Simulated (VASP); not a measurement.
Here is a VASP 6.6.1 calculation.

File INCAR:

```
  PREC = Accurate
  ENCUT = 500
  EDIFF = 1E-6
  ISMEAR = 0
  SIGMA = 0.02
  LREAL = F
  LASPH = T
  NELM = 120
  ALGO = Normal
  ISIF = 2
  LWAVE = F
  LCHARG = T
  GGA = PE
  LELF = T
  LVHAR = T
  NBANDS = 17
  GGA_COMPAT = F
```

KPOINTS

```
Automatic mesh
0
Gamma
  10 10 10
```

File POSCAR:

```
PbS
1.0
    0.0000000000      2.9743642291      2.9743642291
    2.9743642291      0.0000000000      2.9743642291
    2.9743642291      2.9743642291      0.0000000000
Pb S
1 1
Direct
    0.0000000000      0.0000000000      0.0000000000
    0.5000000000      0.5000000000      0.5000000000
```

Potentials or basis: VASP PAW PBE potentials, release 64 (Pb_d, S).

The run is started by

```sh
$ cat potpaw_PBE.64/Pb_d/POTCAR potpaw_PBE.64/S/POTCAR > POTCAR
$ mpirun -np 1 vasp_std > vasp.out
```

Problem. Predict the band gap on the k mesh.

Solution. 0.40 eV.

Problem. What does it give for the pressure?

Solution. 1.6 GPa.

Caveat: spin-orbit coupling is left out, which moves the levels of the heavy elements. A k mesh can miss the band edges.

Timing: the PBE single point behind this (2 atoms in its input) took 14 s on one MPI rank of Intel Xeon 8481C. The host was shared, so the time is rough.
